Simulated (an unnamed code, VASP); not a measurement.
Al36H in VASP and in the unnamed code

```
Al H
1.0
     5.62884    0.00000    0.00000
    -2.81442    4.87472    0.00000
     0.00000    0.00000   35.80736
Al H
36 1
Direct
  0.16667 0.33333 0.11171
  0.16667 0.83333 0.11171
  0.66667 0.33333 0.11171
  0.66667 0.83333 0.11171
  0.00000 0.00000 0.17623
  0.00000 0.50000 0.17623
  0.50000 0.00000 0.17623
  0.50000 0.50000 0.17623
  0.33333 0.16667 0.24075
  0.33333 0.66667 0.24075
  0.83333 0.16667 0.24075
  0.83333 0.66667 0.24075
  0.00000 0.00000 0.30527
  0.00000 0.50000 0.30527
  0.50000 0.00000 0.30527
  0.50000 0.50000 0.30527
  0.16667 0.33333 0.36928
  0.16667 0.83333 0.36928
  0.66667 0.33333 0.36928
  0.66667 0.83333 0.36928
  0.00000 0.00000 0.43328
  0.00000 0.50000 0.43328
  0.50000 0.00000 0.43328
  0.50000 0.50000 0.43328
  0.33333 0.16667 0.49817
  0.33333 0.66667 0.49817
  0.83333 0.16667 0.49817
  0.83333 0.66667 0.49817
  0.00000 0.00000 0.56268
  0.00000 0.50000 0.56268
  0.50000 0.00000 0.56268
  0.50000 0.50000 0.56268
  0.16667 0.33333 0.62857
  0.16667 0.83333 0.62857
  0.66667 0.33333 0.62857
  0.66667 0.83333 0.62857
  0.16667 0.33333 0.69839
```

Alike in both runs: task single point; functional PBE; dispersion D3(BJ); k mesh 6 × 6 × 1; occupations gaussian, width 0.1 eV; no spin polarisation.

|  | VASP | unnamed code |
| --- | --- | --- |
| version | VASP 6.6.1 | unnamed code |
| potentials or method | VASP PAW PBE potentials, release 64 (Al, H) | scalar-relativistic, plane waves, PAW |
| plane-wave cutoff (eV) | 520 | 420 |
| valence electrons in the cell | 109 | 109 |

|  | VASP | unnamed code | unnamed code less VASP |
| --- | --- | --- | --- |
| gap on the k mesh at the Fermi level (eV) | none | none | - |
| rms of the force components (eV/Å) | 0.224 | 0.224 | +0.0001 |

Atom by atom the forces differ by 0.001 eV/Å (rms over components). A gap of «none» marks a metal or a gap that the smearing closes.

Cost of the runs:

|  | VASP | unnamed code |
| --- | --- | --- |
| wall time | not given | 25 s |
| run on | 1 core | 2 threads |
| processor | Intel Xeon 6975P-C (Granite Rapids) | Intel Xeon Platinum 8488C (Sapphire Rapids) |
| launch command | `mpirun -np 1 vasp_std > vasp.out` | `dft run input.yaml --threads 2 --pin off --max-ram 6144MiB --backend cpu --events-out ev --progress --plain --runs-dir out` |

Each time is that of a single run on a host shared with other jobs, which can slow it. A time includes anything else that the run computed. The unnamed code was a development build. These times show the scale of the cost.
